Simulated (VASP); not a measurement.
# NdTl2P3 (Pmm2) in VASP: single point with PBE

Aim: the single point of NdTl2P3 with PBE.

Program: VASP 6.6.1. These are calculated values, not measurements. Logs are shortened: lines on timing, memory, paths and dates and some standing lists are left out, and cuts for length are marked.

## (1) The cell of the first run

The structure is orthorhombic, space group Pmm2 (No. 25). The conventional cell has a = 4.413 Å, b = 4.595 Å, c = 7.550 Å, α = 90.00°, β = 90.00°, γ = 90.00°. Nd (site symmetry mm2) has 3 P at 2.80 to 2.89 Å and 6 Tl at 3.45 to 3.52 Å within 3.7 Å. Tl (site symmetry mm2) has 10 P at 3.10 to 3.45 Å and 2 Nd at 3.45 Å and 2 Tl at 4.12 Å within 4.2 Å. Tl (site symmetry mm2) has 8 P at 3.15 to 3.96 Å and 4 Nd at 3.52 Å and 2 Tl at 4.12 Å within 4.2 Å. Within 2.9 Å of P (site symmetry mm2) lie 3 P at 2.18 to 2.33 Å. Within 2.9 Å of P (site symmetry mm2) lie 1 P at 2.18 Å and 2 Nd at 2.80 Å. P (site symmetry mm2) has 2 P at 2.33 Å and 1 Nd at 2.89 Å and 2 Tl at 3.10 Å within 3.2 Å.

The cell was generated, and may not be a known phase.

## (2) Single point, PBE

The input, INCAR:

```
PREC     = Accurate       # precision mode
ENCUT    = 500            # plane-wave cutoff, eV
EDIFF    = 1E-6           # SCF threshold, eV
ISMEAR   = 0              # smearing method
SIGMA    = 0.1            # smearing width, eV
LREAL    = F              # projectors in reciprocal space
LASPH    = T              # aspherical terms in the spheres
NELM     = 200            # most SCF steps
ALGO     = Normal         # electronic algorithm
ISIF     = 2              # what is computed and relaxed
LWAVE    = F              # write WAVECAR
LCHARG   = T              # write CHGCAR
GGA      = PE             # functional
LELF     = T              # ELF
LVHAR    = T            
NBANDS   = 35             # bands
GGA_COMPAT= F            
LMAXMIX  = 6              # l up to which the mixer works
```

The input, KPOINTS:

```
regular mesh
0
Gamma
  8 8 4
```

The input, POSCAR:

```
NdTl2P3
1.0
    4.5951556450      0.0000000000      0.0000000000
    0.0000000000      4.4132521309      0.0000000000
    0.0000000000      0.0000000000      7.5499871110
Nd Tl P
1 2 3
Direct
    0.5000000000      0.5000000000      0.3346663589
    0.0000000000      0.5000000000      0.9934865218
    0.0000000000      0.0000000000      0.5320169897
    0.5000000000      0.0000000000      0.8168719283
    0.5000000000      0.0000000000      0.1055762138
    0.5000000000      0.5000000000      0.7173819675
```

Potentials or basis: VASP PAW PBE potentials, release 64 (Nd_3, Tl_d, P), 4f in core.

Launch:

```console
> cat potpaw_PBE.64/Nd_3/POTCAR potpaw_PBE.64/Tl_d/POTCAR potpaw_PBE.64/P/POTCAR > POTCAR
> mpirun -np 1 vasp_std > vasp.out
```

OUTCAR:

```text
PREC = Accurate
   ENCUT = 500
   EDIFF = 1E-6
   ISMEAR = 0
   LREAL = F
   LASPH = T
   NELM = 200
   ISIF = 2
   GGA = PE

 ion  position               nearest neighbor table
   1  0.500  0.500  0.335-   5 2.80   5 2.80   6 2.89   2 3.45   2 3.45   3 3.52   3 3.52   3 3.52
                             3 3.52
   2  0.000  0.500  0.993-   6 3.10   6 3.10   5 3.30   5 3.30   5 3.30   5 3.30   1 3.45   1 3.45
                             4 3.45   4 3.45   4 3.45   4 3.45   3 4.12   3 4.12
   3  0.000  0.000  0.532-   4 3.15   4 3.15   6 3.48   6 3.48   6 3.48   6 3.48   1 3.52   1 3.52
                             1 3.52   1 3.52   2 4.12   2 4.12
   4  0.500  0.000  0.817-   5 2.18   6 2.33   6 2.33   3 3.15   3 3.15   2 3.45   2 3.45   2 3.45
                             2 3.45
   5  0.500  0.000  0.106-   4 2.18   1 2.80   1 2.80   2 3.30   2 3.30   2 3.30   2 3.30
   6  0.500  0.500  0.717-   4 2.33   4 2.33   1 2.89   2 3.10   2 3.10   3 3.48   3 3.48   3 3.48
                             3 3.48

  LATTYP: Found a simple orthorhombic cell.
 ALAT       =     4.4132521309
 B/A-ratio  =     1.0412175667
 C/A-ratio  =     1.7107536318

  Lattice vectors:

 A1 = (   0.0000000000,  -4.4132521309,   0.0000000000)
 A2 = (   4.5951556450,   0.0000000000,   0.0000000000)
 A3 = (   0.0000000000,   0.0000000000,   7.5499871110)

Analysis of symmetry for initial positions (statically):
=====================================================================
 Subroutine PRICEL returns:
 Original cell was already a primitive cell.

 Routine SETGRP: Setting up the symmetry group for a
 simple orthorhombic supercell.

 Subroutine GETGRP returns: Found  4 space group operations
 (whereof  4 operations were pure point group operations)
 out of a pool of  8 trial point group operations.

The static configuration has the point symmetry C_2v.

Analysis of symmetry for dynamics (positions and initial velocities):
=====================================================================
 Subroutine PRICEL returns:
 Original cell was already a primitive cell.

 Routine SETGRP: Setting up the symmetry group for a
 simple orthorhombic supercell.

 Subroutine GETGRP returns: Found  4 space group operations
 (whereof  4 operations were pure point group operations)
 out of a pool of  8 trial point group operations.

The dynamic configuration has the point symmetry C_2v.

 Subroutine INISYM returns: Found  4 space group operations
 (whereof  4 operations are pure point group operations),
 and found     1 'primitive' translations

----------------------------------------------------------------------------------------

                                     Primitive cell

  volume of cell :     153.1106

  direct lattice vectors                    reciprocal lattice vectors
     4.595155645  0.000000000  0.000000000     0.217620485  0.000000000  0.000000000
     0.000000000  4.413252131  0.000000000     0.000000000  0.226590272  0.000000000
     0.000000000  0.000000000  7.549987111     0.000000000  0.000000000  0.132450557

  length of vectors
     4.595155645  4.413252131  7.549987111     0.217620485  0.226590272  0.132450557

  position of ions in fractional coordinates (direct lattice)
     0.500000000  0.500000000  0.334666359
     0.000000000  0.500000000  0.993486522
     0.000000000  0.000000000  0.532016990
     0.500000000  0.000000000  0.816871928
     0.500000000  0.000000000  0.105576214
     0.500000000  0.500000000  0.717381968

  ion indices of the primitive-cell ions
   primitive index   ion index
                 1           1
                 2           2
                 3           3
                 4           4
                 5           5
                 6           6

----------------------------------------------------------------------------------------

 KPOINTS: regular mesh

Automatic generation of k-mesh.
 Grid dimensions read from file:
 generate k-points for:    8    8    4

 Generating k-lattice:

  Cartesian coordinates                     Fractional coordinates (reciprocal lattice)
     0.027202561  0.000000000  0.000000000     0.125000000  0.000000000  0.000000000
     0.000000000  0.028323784  0.000000000     0.000000000  0.125000000  0.000000000
     0.000000000  0.000000000  0.033112639     0.000000000  0.000000000  0.250000000

  Length of vectors
     0.027202561  0.028323784  0.033112639

  Shift w.r.t. Gamma in fractional coordinates (k-lattice)
     0.000000000  0.000000000  0.000000000

 Subroutine IBZKPT returns following result:
 ===========================================

 Found     75 irreducible k-points:

 Following reciprocal coordinates:
            Coordinates               Weight
  0.000000  0.000000  0.000000      1.000000
  0.125000  0.000000  0.000000      2.000000
  0.250000  0.000000  0.000000      2.000000
  0.375000  0.000000  0.000000      2.000000
  0.500000  0.000000  0.000000      1.000000
  0.000000  0.125000  0.000000      2.000000
[... 16 lines left out ...]
  0.250000  0.500000  0.000000      2.000000
  0.375000  0.500000  0.000000      2.000000
 [... further k-points ...]
   k-points           NKPTS =     75   k-points in BZ     NKDIM =     75   number of bands    NBANDS=     35
   number of dos      NEDOS =    301   number of ions     NIONS =      6
   total plane-waves  NPLWV =  64512
   dimension x,y,z NGX =    36 NGY =   32 NGZ =   56
   dimension x,y,z NGXF=    72 NGYF=   64 NGZF=  112
   ions per type =               1   2   3
   NGX,Y,Z   is equivalent  to a cutoff of  13.02, 12.05, 12.33 a.u.
   NGXF,Y,Z  is equivalent  to a cutoff of  26.05, 24.11, 24.66 a.u.
 SYSTEM =  unknown system
   PREC   = accura    normal or accurate (medium, high low for compatibility)
   ISTART =      0    job   : 0-new  1-cont  2-samecut
   ICHARG =      2    charge: 1-file 2-atom 10-const
   ISPIN  =      1    spin polarized calculation?
   LNONCOLLINEAR =      F non collinear calculations
   LSORBIT =      F    spin-orbit coupling
   LASPH  =      T    aspherical Exc in radial PAW
   ENCUT  =  500.0 eV  36.75 Ry    6.06 a.u.   8.38  8.05 13.77*2*pi/ulx,y,z
   NELM   =    200;   NELMIN=  2; NELMDL= -5     # of ELM steps
   EDIFF  = 0.1E-05   stopping-criterion for ELM
   LREAL  =      F    real-space projection
   EDIFFG = 0.1E-04   stopping-criterion for IOM
   NSW    =      0    number of steps for IOM
   IBRION =     -1    ionic relax: 0-MD 1-quasi-New 2-CG
   NFREE  =      0    steps in history (QN), initial steepest desc. (CG)
   ISIF   =      2    stress and relaxation
   ISYM   =      2    0-nonsym 1-usesym 2-fastsym
   POTIM  = 0.5000    time-step for ionic-motion
   TEBEG  =    0.0;   TEEND  =   0.0 temperature during run
   PSTRESS=    0.0 pullay stress
   NELECT =      52.0000    total number of electrons
   NUPDOWN=      -1.0000    fix difference up-down
   EMIN   =  10.00;   EMAX   =-10.00  energy-range for DOS
   EFERMI =   0.00;   METHOD = LEGACY
   ISMEAR =     0;   SIGMA  =   0.10  broadening in eV -4-tet -1-fermi 0-gaus
   EFERMI_NEDOS =   21; number of points for ismear=-14 and -15
   IALGO  =     38    algorithm
   IMIX   =      4    mixing-type and parameters
     AMIX     =   0.40;   BMIX     =  1.00
     AMIX_MAG =   1.60;   BMIX_MAG =  1.00
  volume/ion in A,a.u.               =      25.52       172.21
  Fermi-wavevector in a.u.,A,eV,Ry     =   1.142197  2.158439 17.750340  1.304613
  Thomas-Fermi vector in A             =   2.278895
   LORBIT       =      0    0 simple, 1 ext, 2 COOP (PROOUT), +10 PAW based schemes
   GGA     = PE    functional components
   LHFCALC =     F    Hartree Fock is set to
   AEXX    =    0.0000 exact exchange contribution
   IVDW    =     0    specifies the selected vdW correction
   LEPSILON=     F    determine dielectric tensor
   LRPA    =     F    only Hartree local field effects (RPA)
 non-spin polarized calculation
 Gauss-broadening in eV      SIGMA  =   0.10
  energy-cutoff  :      500.00
  volume of cell :      153.11
 maximum number of plane-waves:      3920
 NGX is ok and might be reduce to    36
   NGX = 17   NGY = 17   NGZ = 27

 number of electron      51.9999998 magnetization

 Free energy of the ion-electron system (eV)
  ---------------------------------------------------
  ext. energy  EPLUGINS =         0.00000000
  ---------------------------------------------------
  free energy    TOTEN  =       -26.10543389 eV

  energy without entropy =      -26.09077998  energy(sigma->0) =      -26.09810694

 E-fermi :   5.4785     XC(G=0):  -9.8021

 val. band max:        5.4616120099   @ k =   0.3750   0.0000   0.2500
 cond. band min:       5.4872532626   @ k =   0.5000   0.1250   0.2500
 fundamental gap:      0.0256412527
 Fermi energy:         5.4784698464

 k-point     1 :       0.0000    0.0000    0.0000
  band No.  band energies     occupation
      1     -32.6261      2.00000
      2     -13.8376      2.00000
      3     -13.8127      2.00000
      4     -13.7798      2.00000
      5      -8.0394      2.00000
      6      -6.0560      2.00000
[... 27 lines left out ...]
     34       9.4442      0.00000
     35       9.5417      0.00000

 k-point     2 :       0.1250    0.0000    0.0000
  band No.  band energies     occupation
      1     -32.6258      2.00000
      2     -13.8482      2.00000
      3     -13.8111      2.00000
      4     -13.7792      2.00000
      5      -8.0121      2.00000
      6      -6.0648      2.00000
[... 27 lines left out ...]
     34       9.0878      0.00000
     35       9.5922      0.00000

 k-point     3 :       0.2500    0.0000    0.0000
  band No.  band energies     occupation
      1     -32.6250      2.00000
      2     -13.8736      2.00000
      3     -13.8072      2.00000
      4     -13.7777      2.00000
      5      -7.9458      2.00000
      6      -6.0737      2.00000
[... 27 lines left out ...]
     34       8.8497      0.00000
     35       9.5819      0.00000

 k-point     4 :       0.3750    0.0000    0.0000
  band No.  band energies     occupation
      1     -32.6243      2.00000
      2     -13.8988      2.00000
      3     -13.8034      2.00000
      4     -13.7762      2.00000
      5      -7.8789      2.00000
      6      -6.0608      2.00000
[... 27 lines left out ...]
     34       9.1055      0.00000
     35       9.4906      0.00000

 k-point     5 :       0.5000    0.0000    0.0000
  band No.  band energies     occupation
      1     -32.6239      2.00000
      2     -13.9091      2.00000
      3     -13.8018      2.00000
      4     -13.7756      2.00000
      5      -7.8512      2.00000
      6      -6.0425      2.00000
[... 638 lines left out ...]
 k-point    22 :       0.1250    0.5000    0.0000
  band No.  band energies     occupation
      1     -32.6212      2.00000
      2     -13.9386      2.00000
      3     -13.8380      2.00000
      4     -13.7770      2.00000
      5      -6.9845      2.00000
      6      -6.2189      2.00000
[... 27 lines left out ...]
     34       8.9704      0.00000
     35       9.0782      0.00000

 k-point    23 :       0.2500    0.5000    0.0000
  band No.  band energies     occupation
      1     -32.6205      2.00000
      2     -13.9348      2.00000
      3     -13.8611      2.00000
      4     -13.7752      2.00000
      5      -7.0364      2.00000
      6      -6.2513      2.00000
[... 27 lines left out ...]
     34       9.2930      0.00000
     35       9.5709      0.00000

 k-point    24 :       0.3750    0.5000    0.0000
  band No.  band energies     occupation
      1     -32.6197      2.00000
      2     -13.9310      2.00000
      3     -13.8840      2.00000
      4     -13.7735      2.00000
      5      -7.0819      2.00000
      6      -6.2729      2.00000
[... 27 lines left out ...]
     34       9.2445      0.00000
     35       9.8873      0.00000

 [... further k-points ...]
[... 5 lines left out ...]
  --------------------------------------------------------------------------------------
  -------------------------------------------------------------------------------------
  Total        0.0059432     -0.0111868     -0.0016865      0.0000000      0.0000000      0.0000000
  in kB        0.0621908     -0.1170606     -0.0176480      0.0000000      0.0000000      0.0000000
  external PRESSURE =      -0.0241726 kB  Pullay stress =       0.0000000 kB

 VOLUME and BASIS-vectors are now :
 -----------------------------------------------------------------------------
  energy-cutoff  :      500.00
  volume of cell :      153.11
      direct lattice vectors                 reciprocal lattice vectors
     4.595155645  0.000000000  0.000000000     0.217620485  0.000000000  0.000000000
     0.000000000  4.413252131  0.000000000     0.000000000  0.226590272  0.000000000
     0.000000000  0.000000000  7.549987111     0.000000000  0.000000000  0.132450557

 POSITION                                       TOTAL-FORCE (eV/Angst)
 -----------------------------------------------------------------------------------
      2.29758      2.20663      2.52673         0.000000      0.000000     -0.000616
      0.00000      2.20663      7.50081         0.000000      0.000000     -0.003005
      0.00000      0.00000      4.01672         0.000000      0.000000      0.001703
      2.29758      0.00000      6.16737         0.000000      0.000000      0.037746
      2.29758      0.00000      0.79710         0.000000      0.000000     -0.047890
      2.29758      2.20663      5.41622         0.000000      0.000000      0.012061
 -----------------------------------------------------------------------------------
    total drift:                                0.000000      0.000000     -0.000270

  FREE ENERGIE OF THE ION-ELECTRON SYSTEM (eV)
  ---------------------------------------------------
  free  energy   TOTEN  =       -26.1054338897 eV

  energy  without entropy=      -26.0907799813  energy(sigma->0) =      -26.09810694
```

Run time: 4.4 min. Hardware: 1 thread of Intel Xeon Platinum 8259CL at 2.50GHz (Skylake/Cascade Lake), shared host; peak memory 0.5 GiB.

Results:

| Property | Result |
| --- | --- |
| Free energy | -26.1054 eV |
| Pressure | 0.0 GPa |
| Largest force | 0.048 eV/Å |
| Band gap on the k mesh | zero (bands 26 and 27 overlap by 1.50 eV) |

Forces in eV/Å, atoms in the order of the input:
```
Nd   0.000  0.000 -0.001
Tl   0.000  0.000 -0.003
Tl   0.000  0.000  0.002
P    0.000  0.000  0.038
P    0.000  0.000 -0.048
P    0.000  0.000  0.012
```

Levels at points of the mesh, in eV from the Fermi level:
```
           k point  band 23  band 24  band 25  band 26  band 27  band 28  band 29  band 30
(0.00, 0.00, 0.00)    -2.39    -1.74    -1.67    -0.68     1.30     1.52     1.78     2.13
(0.50, 0.00, 0.00)    -2.07    -1.97    -0.71     0.42     0.81     0.99     1.14     2.26
(0.00, 0.50, 0.00)    -1.74    -1.30    -0.44    -0.41     0.82     0.93     1.01     1.34
(0.50, 0.50, 0.00)    -2.98    -2.26    -2.12    -0.33     0.46     2.28     2.33     2.63
(0.00, 0.00, 0.50)    -2.03    -1.75    -1.43    -0.02     0.64     0.96     1.28     2.27
(0.50, 0.00, 0.50)    -2.38    -1.71    -0.87    -0.67     0.23     0.68     1.85     1.99
(0.00, 0.50, 0.50)    -1.89    -1.28    -1.20    -0.88     0.40     1.85     1.89     2.30
(0.50, 0.50, 0.50)    -2.72    -1.02    -0.42    -0.32     0.08     0.98     2.46     2.57
```

Caveat: spin-orbit coupling is left out, which moves the levels of the heavy elements; the 4f electrons are frozen in the core, so they carry no moment and show no levels.

The gap in the log of VASP goes by the Fermi energy; the results here count the filled bands.